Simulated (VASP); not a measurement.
**SiO2: relaxation of cell and atoms with PBEsol**

Crystal: SiO2.

```
Si O
1.0
    -2.38194    2.38194    3.75644
     2.38194   -2.38194    3.75644
     2.38194    2.38194   -3.75644
Si O
2 4
Direct
  0.00000 0.00000 0.00000
  0.75000 0.25000 0.50000
  0.99838 0.62500 0.87338
  0.37500 0.24838 0.37338
  0.75162 0.12500 0.12662
  0.87500 0.00162 0.62662
```

```
Program                : VASP 6.6.1
Task                   : relaxation of cell and atoms
Functional             : PBEsol
Potentials or basis    : VASP PAW PBE potentials, release 64 (Si, O)
Cutoff                 : 600 eV
k mesh                 : 8 × 8 × 8
Occupations            : gaussian, width 0.05 eV
Spin                   : no spin polarisation
Dipole correction      : no
Further INCAR settings : ALGO = Normal; EDIFF = 1e-06; IBRION = 2; EDIFFG = -0.01; NSW = 80; ISIF = 3
```

```json
{"Relaxed volume": "15.30 Å³/atom", "Relaxed cell": "a = 5.095 Å, b = 5.095 Å, c = 5.095 Å, α = 121.18°, β = 121.18°, γ = 87.97°", "Space group after relaxing (to 0.1 Å)": "I-42d (No. 122)", "Energy gained by relaxing": "8.0 meV/atom", "Ionic steps": "21", "Pressure after relaxing": "0.0 GPa", "Band gap on the k mesh": "5.79 eV"}
```

Stress tensor (GPa, compression positive):
```
-0.05  0.00  0.00
 0.00 -0.05  0.00
 0.00  0.00  0.08
```

Step by step:
```
step  energy change (eV)  largest force (eV/Å)  pressure (GPa)  volume (Å³)
   1              0.0000                0.1052           -0.25        85.25
   2             -0.0063                0.0300            0.80        84.98
   3             -0.0079                0.0351            1.72        84.74
   4             -0.0106                0.0220            1.59        84.88
   5             -0.0171                0.0168            1.18        85.30
   6             -0.0240                0.0913            0.36        86.13
   7             -0.0244                0.1147            0.06        86.40
   8             -0.0256                0.1073            0.13        86.52
   9             -0.0289                0.0850            0.28        86.87
  10             -0.0340                0.0461            0.59        87.57
  11             -0.0394                0.0192            1.07        88.97
  12             -0.0413                0.0071            0.64        89.39
  13             -0.0430                0.0659           -0.32        90.35
  14             -0.0438                0.0612           -0.34        90.52
  15             -0.0457                0.0498           -0.38        91.03
  16             -0.0473                0.0357           -0.48        92.06
  17             -0.0475                0.0299            0.42        91.60
  18             -0.0478                0.0012            0.02        91.80
  19             -0.0478                0.0006            0.02        91.81
  20             -0.0478                0.0002            0.01        91.81
  21             -0.0479                0.0001           -0.01        91.81
```

Final structure:
```
Si O
1.0
    -2.50215    2.50215    3.66625
     2.50215   -2.50215    3.66625
     2.50215    2.50215   -3.66625
Si O
2 4
Direct
  0.00000 0.00000 0.00000
  0.75000 0.25000 0.50000
  0.96878 0.62500 0.84378
  0.37500 0.21878 0.34378
  0.78122 0.12500 0.15622
  0.87500 0.03122 0.65622
```

Levels at points of the mesh, in eV from the valence-band top:
```tsv
k point	band 14	band 15	band 16	band 17	band 18	band 19
(0.00, 0.00, 0.00)	-0.65	0.00	0.00	5.79	8.63	10.29
(0.50, 0.00, 0.00)	-0.80	-0.51	-0.14	8.00	8.89	9.57
(0.50, 0.50, 0.00)	-0.99	-0.35	-0.35	8.96	8.96	10.03
(0.50, 0.50, 0.50)	-1.46	-0.35	-0.35	8.77	8.77	10.14
```

Wall time 25 min on 1 thread of Intel(R) Xeon(R) Platinum 8488C (Sapphire Rapids), with other jobs on the host, peak memory 0.29 GiB.

Caveat: the PAW data sets were made with another functional, which shifts forces and pressure a little. A k mesh can miss the band edges.
